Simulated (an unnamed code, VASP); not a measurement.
# W in VASP and in the unnamed code

```
CELL_PARAMETERS angstrom
-1.63953 1.63953 1.54403
1.63953 -1.63953 1.54403
1.63953 1.63953 -1.54403
ATOMIC_POSITIONS crystal
W 0.00000 0.00000 0.00000
```

Change from the starting cell: strain +0.030 along x and y, -0.030 along z, atoms carried along.

Alike in both runs: task single point; functional PBE; k mesh 26 × 26 × 26; occupations gaussian, width 0.15 eV; no spin polarisation.

|  | VASP | unnamed code |
| --- | --- | --- |
| version | VASP 6.6.1 | unnamed code |
| potentials or method | VASP PAW PBE potentials, release 64 (W_sv) | scalar-relativistic, plane waves, PAW |
| plane-wave cutoff (eV) | 520 | 420 |
| valence electrons in the cell | 14 | 14 |

VASP gave:

| Property | Result |
| --- | --- |
| gap on the k mesh at the Fermi level (eV) | none |
| pressure (GPa) | -7.3 |
| traceless stress, the component that is largest in VASP (GPa) | 12.02 |

Task: Which values does the unnamed code return?

Result: gap on the k mesh at the Fermi level (eV): none; pressure (GPa): -7.6; traceless stress, the component that is largest in VASP (GPa): 12.02.

A gap of «none» marks a metal or a gap that the smearing closes. With one functional, cell and mesh, what is left measures potentials, basis and numerics.

Spin-orbit coupling is off throughout.

Time and hardware:

|  | VASP | unnamed code |
| --- | --- | --- |
| wall time | not given | 7.5 s |
| run on | 1 core | 2 threads |
| processor | AMD EPYC 7R13 (Zen 3) | AMD EPYC 7R43 (Zen 3) |
| launch command | `mpirun -np 1 vasp_std > vasp.out` | `dft run input.yaml --threads 2 --pin off --max-ram 5120MiB --backend cpu --events-out ev --progress --plain --runs-dir out` |

Each time is that of a single run on a host shared with other jobs, which can slow it. A time includes anything else that the run computed. The unnamed code was a development build.
